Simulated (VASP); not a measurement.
SnO2: single point with PBE

SnO2:

```
Sn O
1.0
     4.72899    0.00000    0.00000
     0.00000    4.72901    0.00000
     0.00000    0.00000    3.37461
Sn O
2 4
Direct
  0.50000 0.50000 0.50000
  0.00000 0.00000 0.00000
  0.32122 0.32128 0.00000
  0.82122 0.17872 0.50000
  0.17878 0.82128 0.50000
  0.67878 0.67872 0.00000
```

This cell differs from its parent crystal: atoms shifted along a free coordinate, c/a of the conventional cell at fixed volume 0.7136.

| Quantity | Value |
| --- | --- |
| Program | VASP 6.6.1 |
| Task | single point |
| Functional | PBE |
| Potentials or basis | VASP PAW PBE potentials, release 64 (Sn_d, O) |
| Cutoff | 520 eV |
| k mesh | 6 × 6 × 8 |
| Occupations | gaussian, width 0.05 eV |
| Spin | no spin polarisation |
| Dipole correction | no |
| Further INCAR settings | ALGO = Normal; EDIFF = 1e-06; NBANDS = 35 |

```
Pressure               : 1.9 GPa
Largest force          : 2.128 eV/Å
Band gap on the k mesh : 0.57 eV
```

Forces on the atoms (eV/Å):
```
Sn   0.000  0.000  0.000
Sn   0.000  0.000  0.000
O   -1.505 -1.505  0.000
O   -1.505  1.505  0.000
O    1.505 -1.505  0.000
O    1.505  1.505  0.000
```

Stress tensor (GPa, compression positive):
```
 4.52  0.00  0.00
 0.00  4.51  0.00
 0.00  0.00 -3.47
```

Levels at points of the mesh, in eV from the valence-band top:
```
           k point  band 24  band 25  band 26  band 27  band 28  band 29
(0.00, 0.00, 0.00)    -0.58    -0.58     0.00     0.57     4.60     5.81
(0.50, 0.00, 0.00)    -1.26    -0.60    -0.60     3.72     3.72     6.19
(0.00, 0.50, 0.00)    -1.26    -0.61    -0.61     3.72     3.72     6.19
(0.50, 0.50, 0.00)    -1.38    -0.68    -0.68     3.62     3.62     6.72
(0.00, 0.00, 0.50)    -1.45    -1.24    -1.24     5.81     5.81     9.46
(0.50, 0.00, 0.50)    -0.93    -0.44    -0.44     6.16     6.16     7.66
(0.00, 0.50, 0.50)    -0.93    -0.44    -0.44     6.16     6.16     7.66
(0.50, 0.50, 0.50)    -1.03    -0.65    -0.65     5.07     5.07     8.17
```

It took 2.4 min on 1 thread of Oxide Virtual Turin-like Processor, with other jobs on the host, peak memory 0.26 GiB.

Caveat: the stress differs along the axes, from -3 to 5 GPa; semilocal functionals underestimate gaps, and a narrow one can read as zero; spin-orbit coupling is left out, which moves the levels of the heavy elements; forces of over 1 eV/Å act on the atoms, so gaps and moduli don't describe the material at rest.
